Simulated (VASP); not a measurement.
A run of VASP 6.6.1 is set up as follows.

Contents of INCAR:

```
SYSTEM = PtSeS
PREC = Accurate ; ENCUT = 400
EDIFF = 1E-6 ; ISMEAR = 0
SIGMA = 0.1 ; LREAL = .False.
LASPH = .True. ; NELM = 120
ALGO = Normal ; ISIF = 2
LWAVE = .False. ; LCHARG = .False.
LDIPOL = .True. ; IDIPOL = 3
DIPOL = 0.5 0.5 0.500 ; GGA = PE
IVDW = 12 ; NBANDS = 18
GGA_COMPAT = .False. ; NELMDL = -8
```

The input KPOINTS:

```
Automatic mesh
0
Gamma
  15 15 1
  0 0 0
```

Contents of POSCAR:

```
PtSeS
1.0
    3.3382451886      0.0000000000      0.0000000000
   -1.6691225943      2.8910051374      0.0000000000
    0.0000000000      0.0000000000     32.0000000000
Pt S Se
1 1 1
Direct
    0.0000000000      0.0000000000      0.5036763646
    0.3333333333      0.6666666667      0.5472465186
    0.3333333333      0.6666666667      0.4490771170
```

Potentials or basis: VASP PAW PBE potentials, release 64 (Pt, S, Se).

Run with:

```sh
$ cat potpaw_PBE.64/Pt/POTCAR potpaw_PBE.64/S/POTCAR potpaw_PBE.64/Se/POTCAR > POTCAR
$ mpirun -np 1 vasp_std > vasp.out
```

Q: What does it give for the band gap on the k mesh?

A: Zero (bands 11 and 12 overlap by 0.82 eV).

Q: Estimate the largest force.

A: 0.038 eV/Å.

Q: Estimate the dispersion energy per atom.

A: -0.321 eV.

Forces in eV/Å, atoms in the order of the input:
```
Pt   0.000  0.000  0.038
S    0.000  0.000 -0.036
Se   0.000  0.000 -0.001
```

Caveat: the cell differs from its parent crystal (biaxial strain -0.040, then relaxed in part); spin-orbit coupling is left out, which moves the levels of the heavy elements.

Timing: the PBE+D3(BJ) single point behind this (3 atoms in its input) took 2.6 min (wall time) on one MPI rank of Intel Xeon 8481C. The host was shared with other jobs.
